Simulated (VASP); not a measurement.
AlBP2:

```
B P Al
1.0
     3.49211    0.00000    0.00000
     0.00000    3.49211    0.00000
     0.00000    0.00000    5.21358
B P Al
1 2 1
Direct
  0.00000 0.00000 0.00000
  0.00000 0.50000 0.20914
  0.50000 0.00000 0.79086
  0.50000 0.50000 0.50000
```

Base run:

| Item | Value |
| --- | --- |
| Program | VASP 6.6.1 |
| Functional | r2SCAN |
| Potentials or basis | VASP PAW PBE potentials, release 64 (B, P, Al) |
| Cutoff | 550 eV |
| k mesh | 6 × 6 × 4 |
| Occupations | gaussian, width 0.01 eV |
| Spin | no spin polarisation |

Its results: band gap on the k mesh 1.05 eV; pressure -0.4 GPa; largest force 0.020 eV/Å.

Problem. The run is repeated on the same cell with these changes: functional from r2SCAN to PBE-based global hybrid with 35 % exact exchange; cutoff from 550 eV to 420 eV; k mesh from 6 × 6 × 4 to 4 × 4 × 2. What comes out?

Solution. Band gap on the k mesh 2.91 eV; pressure -1.8 GPa; largest force 0.097 eV/Å.

Several settings changed at once.

Caveats: some runs use coarse meshes; the PAW data sets were made with another functional, which shifts forces and pressure a little.

A k mesh can miss the band edges.

Of two timed runs behind this (inputs of 4 atoms), the shorter needed 1.9 min of wall time and the longer 5 min, on one MPI rank of Intel Xeon 8481C. Of these: r2SCAN single point, 1.9 min. Launch command: `mpirun -np 1 vasp_std > vasp.out`. The hosts were shared, so the times are rough.
